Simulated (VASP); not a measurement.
# MgO in VASP: a series of runs, part 2 of 2

VASP 6.6.1. Earlier steps stand in the parts before.

### 3 Single point, r2SCAN (strain along [111] -3.3%)

The input, POSCAR:

```
MgO
1.0
    2.5942299532     -0.0291191753     -0.0291191753
   -0.0291191753      2.5942299532     -0.0291191753
   -0.0291191753     -0.0291191753      2.5942299532
Mg O
1 1
Direct
    0.0000000000      0.0000000000      0.0000000000
    0.5000000000      0.5000000000      0.5000000000
```

The input, INCAR.step1:

```
ALGO     = Normal         # electronic algorithm
EDIFF    = 1E-5           # SCF threshold, eV
ENCUT    = 920            # plane-wave cutoff, eV
GGA      = PE             # functional
GGA_COMPAT= F            
ISMEAR   = 0              # smearing method
LASPH    = T              # aspherical terms in the spheres
LCHARG   = F              # write CHGCAR
LREAL    = F              # projectors in reciprocal space
LWAVE    = T              # write WAVECAR
NBANDS   = 15             # bands
NELM     = 120            # most SCF steps
PREC     = Accurate       # precision mode
SIGMA    = 0.01           # smearing width, eV
```

The input, INCAR.step2:

```
ALGO     = Normal         # electronic algorithm
EDIFF    = 1E-6           # SCF threshold, eV
ENCUT    = 920            # plane-wave cutoff, eV
GGA_COMPAT= F            
ISIF     = 2              # what is computed and relaxed
ISMEAR   = 0              # smearing method
ISTART   = 1            
LASPH    = T              # aspherical terms in the spheres
LCHARG   = F              # write CHGCAR
LMIXTAU  = T            
LREAL    = F              # projectors in reciprocal space
LWAVE    = F              # write WAVECAR
METAGGA  = R2SCAN         # meta-GGA
NBANDS   = 15             # bands
NELM     = 120            # most SCF steps
PREC     = Accurate       # precision mode
SIGMA    = 0.01           # smearing width, eV
```

The input, KPOINTS:

```
k-points
0
Gamma
  10 10 10
```

Potentials or basis: VASP PAW PBE potentials, release 64 (Mg_sv, O).

On the command line:

```
$ cat potpaw_PBE.64/Mg_sv/POTCAR potpaw_PBE.64/O/POTCAR > POTCAR
$ cp INCAR.step1 INCAR
$ mpirun -np 1 vasp_std > vasp.out
$ cp INCAR.step2 INCAR
$ mpirun -np 1 vasp_std > vasp.out
```

OUTCAR:

```text
EDIFF = 1E-6
   ENCUT = 920
   ISIF = 2
   ISMEAR = 0
   ISTART = 1
   LASPH = T
   LREAL = F
   METAGGA = R2SCAN
   NELM = 120
   PREC = Accurate

 ion  position               nearest neighbor table
   1  0.000  0.000  0.000-
   2  0.500  0.500  0.500-

  LATTYP: Found a trigonal (rhomboedric) cell.
 ALAT       =     2.5945567835
 COS(alpha) =    -0.0223175708

  Lattice vectors:

 A1 = (   2.5942299532,  -0.0291191753,  -0.0291191753)
 A2 = (  -0.0291191753,   2.5942299532,  -0.0291191753)
 A3 = (  -0.0291191753,  -0.0291191753,   2.5942299532)

Analysis of symmetry for initial positions (statically):
=====================================================================
 Subroutine PRICEL returns:
 Original cell was already a primitive cell.

 Routine SETGRP: Setting up the symmetry group for a
 trigonal (rhombohedral) supercell.

 Subroutine GETGRP returns: Found 12 space group operations
 (whereof 12 operations were pure point group operations)
 out of a pool of 12 trial point group operations.

The static configuration has the point symmetry D_3d.

Analysis of symmetry for dynamics (positions and initial velocities):
=====================================================================
 Subroutine PRICEL returns:
 Original cell was already a primitive cell.

 Routine SETGRP: Setting up the symmetry group for a
 trigonal (rhombohedral) supercell.

 Subroutine GETGRP returns: Found 12 space group operations
 (whereof 12 operations were pure point group operations)
 out of a pool of 12 trial point group operations.

The dynamic configuration has the point symmetry D_3d.

 Subroutine INISYM returns: Found 12 space group operations
 (whereof 12 operations are pure point group operations),
 and found     1 'primitive' translations

----------------------------------------------------------------------------------------

                                     Primitive cell

[... 119 lines left out ...]
   LEPSILON=     F    determine dielectric tensor
   LRPA    =     F    only Hartree local field effects (RPA)
 non-spin polarized calculation
 Gauss-broadening in eV      SIGMA  =   0.01
  energy-cutoff  :      920.00
  volume of cell :       17.45
 maximum number of plane-waves:      1123
 NGX is ok and might be reduce to    28

 number of electron      15.9999990 magnetization

 Free energy of the ion-electron system (eV)
  ---------------------------------------------------
  ext. energy  EPLUGINS =         0.00000000
  ---------------------------------------------------
  free energy    TOTEN  =       -14.53107792 eV

  energy without entropy =      -14.53107792  energy(sigma->0) =      -14.53107792

 E-fermi :   5.1194     XC(G=0): -12.5397

 val. band max:        4.8295109606   @ k =   0.5000   0.5000  -0.0000
 cond. band min:       8.6932407086   @ k =   0.0000   0.0000   0.0000
 fundamental gap:      3.8637297480
 Fermi energy:         5.1194432249

 k-point     1 :       0.0000    0.0000    0.0000
  band No.  band energies     occupation
      1     -72.7140      2.00000
      2     -37.7667      2.00000
      3     -37.7667      2.00000
      4     -37.7486      2.00000
      5     -14.9698      2.00000
      6       3.6171      2.00000
      7       3.8085      2.00000
      8       3.8085      2.00000
      9       8.6932      0.00000
     10      16.4130      0.00000
     11      16.4130      0.00000
     12      27.2158      0.00000
     13      27.2158      0.00000
     14      27.9964      0.00000
[... 401 lines left out ...]
      2     -37.8802      2.00000
      3     -37.8383      2.00000
      4     -37.7395      2.00000
      5     -13.2013      2.00000
      6      -0.5492      2.00000
      7       0.9593      2.00000
      8       4.5493      2.00000
      9      13.1256      0.00000
     10      15.9904      0.00000
     11      18.4682      0.00000
     12      22.8474      0.00000
     13      25.5522      0.00000
     14      26.9905      0.00000
     15      29.6965      0.00000

 [... further k-points ...]

------------------------ aborting loop because EDIFF is reached ----------------------------------------

  FORCE on cell =-STRESS in cart. coord.  units (eV):
  Direction    XX          YY          ZZ          XY          YZ          ZX
  --------------------------------------------------------------------------------------
  -------------------------------------------------------------------------------------
  Total        0.7046343      0.7046343      0.7046343     -0.1240676     -0.1240676     -0.1240676
  in kB       64.6866085     64.6866085     64.6866085    -11.3896116    -11.3896116    -11.3896116
  external PRESSURE =      64.6866085 kB  Pullay stress =       0.0000000 kB

 VOLUME and BASIS-vectors are now :
 -----------------------------------------------------------------------------
  energy-cutoff  :      920.00
  volume of cell :       17.45
      direct lattice vectors                 reciprocal lattice vectors
     2.594229953 -0.029119175 -0.029119175     0.385569100  0.004376986  0.004376986
    -0.029119175  2.594229953 -0.029119175     0.004376986  0.385569100  0.004376986
    -0.029119175 -0.029119175  2.594229953     0.004376986  0.004376986  0.385569100

 POSITION                                       TOTAL-FORCE (eV/Angst)
 -----------------------------------------------------------------------------------
      0.00000      0.00000      0.00000        -0.000000     -0.000000     -0.000000
      1.26800      1.26800      1.26800         0.000000      0.000000      0.000000
 -----------------------------------------------------------------------------------
    total drift:                               -0.000000      0.000000      0.000000

  FREE ENERGIE OF THE ION-ELECTRON SYSTEM (eV)
  ---------------------------------------------------
  free  energy   TOTEN  =       -14.5310779215 eV

  energy  without entropy=      -14.5310779215  energy(sigma->0) =      -14.53107792
```

OUTCAR.step1:

```text
EDIFF = 1E-5
   ENCUT = 920
   GGA = PE
   ISMEAR = 0
   LASPH = T
[... 654 lines left out ...]
 -----------------------------------------------------------------------------------
      0.00000      0.00000      0.00000         0.000000      0.000000     -0.000000
      1.26800      1.26800      1.26800        -0.000000     -0.000000      0.000000
 -----------------------------------------------------------------------------------
    total drift:                               -0.000000      0.000000      0.000000

  FREE ENERGIE OF THE ION-ELECTRON SYSTEM (eV)
  ---------------------------------------------------
  free  energy   TOTEN  =       -10.3400243358 eV

  energy  without entropy=      -10.3400243358  energy(sigma->0) =      -10.34002434
```

Run time: 4.7 min. Hardware: 1 thread of AMD EPYC 7R13 (Zen 3), shared host; peak memory 0.18 GiB.

Results:

```yaml
Free_energy: -14.5311 eV
Pressure: 6.5 GPa
Band_gap_on_the_k_mesh: 3.86 eV (least direct gap 4.88 eV)
```

Caveat: the cell differs from its parent crystal (strain along [111] -3.3%); the cell stands under pressure; the structure was generated, so it needn't be the stable form of MgO; the PAW data sets were made with another functional, which shifts forces and pressure a little.
